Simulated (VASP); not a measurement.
Crystal: Si.

```xyz
8
Lattice="0.0385 0.0171 3.9678 -6.4490 0.1191 -0.0647 3.3478 -6.6437 0.0026" Properties=species:S:1:pos:R:3 pbc="T T T"
Si   -1.0164   -4.3711   -0.0650
Si   -2.0896   -2.3037    4.0136
Si    1.1604   -4.3872    0.0392
Si   -4.1877   -2.2352    3.7932
Si   -1.3423   -1.0778    2.0197
Si   -1.8441   -5.3564    1.8281
Si   -5.1994   -0.9875    1.9487
Si    2.2682   -5.3107    2.0455
```

```yaml
Program: VASP 6.6.1
Task: relaxation of cell and atoms
Functional: PBE
Potentials_or_basis: VASP PAW PBE potentials, release 64 (Si)
Cutoff: 600 eV
k_mesh: 4 × 2 × 2
Occupations: gaussian, width 0.1 eV
Spin: no spin polarisation
```

At the start: pressure 1.2 GPa; volume 21.05 Å³/atom.

**Question.** How do energy, volume and symmetry change on relaxing?

**Answer.** Over 22 steps the energy falls by 198.6 meV/atom and the volume is 20.98 Å³/atom (-0.3 %); space group P1 (No. 1, to 0.1 Å) before, Cmmm (No. 65, to 0.1 Å).

The path:
```tsv
step	energy change (eV)	largest force (eV/Å)	pressure (GPa)	volume (Å³)
1	0.0000	4.6001	1.20	168.40
2	-0.7922	1.7594	-0.98	171.91
3	-1.0577	1.5331	-1.35	170.69
4	-1.4462	0.7989	0.11	167.29
5	-1.4476	0.8025	0.24	167.08
6	-1.5357	0.4054	0.33	167.11
7	-1.5368	0.4093	0.31	167.11
8	-1.5594	0.2646	-0.16	168.00
9	-1.5594	0.2479	-0.14	167.96
10	-1.5686	0.1509	-0.07	167.81
11	-1.5696	0.2024	-0.04	167.74
12	-1.5761	0.1241	0.10	167.53
13	-1.5772	0.1602	0.18	167.40
14	-1.5823	0.1308	-0.01	167.79
15	-1.5830	0.1562	-0.11	167.99
16	-1.5871	0.0840	-0.11	168.01
17	-1.5874	0.0913	-0.11	168.02
18	-1.5882	0.0393	0.07	167.67
19	-1.5882	0.0394	0.05	167.70
20	-1.5885	0.0252	0.01	167.78
21	-1.5885	0.0283	0.01	167.79
22	-1.5886	0.0196	-0.02	167.85
```

Final structure:
```xyz
8
Lattice="0.0006 0.0000 3.8811 -6.4762 0.0009 -0.0001 3.2414 -6.6783 -0.0002" Properties=species:S:1:pos:R:3 pbc="T T T"
Si   -1.1923   -4.4417    3.8750
Si   -2.0426   -2.2336    0.0052
Si    1.1955   -4.4459    0.0020
Si   -4.4315   -2.2345    3.8789
Si   -1.1903   -1.1930    1.9468
Si   -2.0434   -5.4834    1.9343
Si   -5.2775   -1.1882    1.9382
Si    2.0450   -5.4891    1.9428
```

Caveat: the k points lie up to 0.54 Å⁻¹ apart in the final cell.

The PBE cell relaxation behind this (8 atoms in its input) took 17 min (wall time) on one MPI rank of Intel Xeon 8259CL. Launch command: `mpirun -np 1 vasp_std > vasp.out`. The host was shared with other jobs.
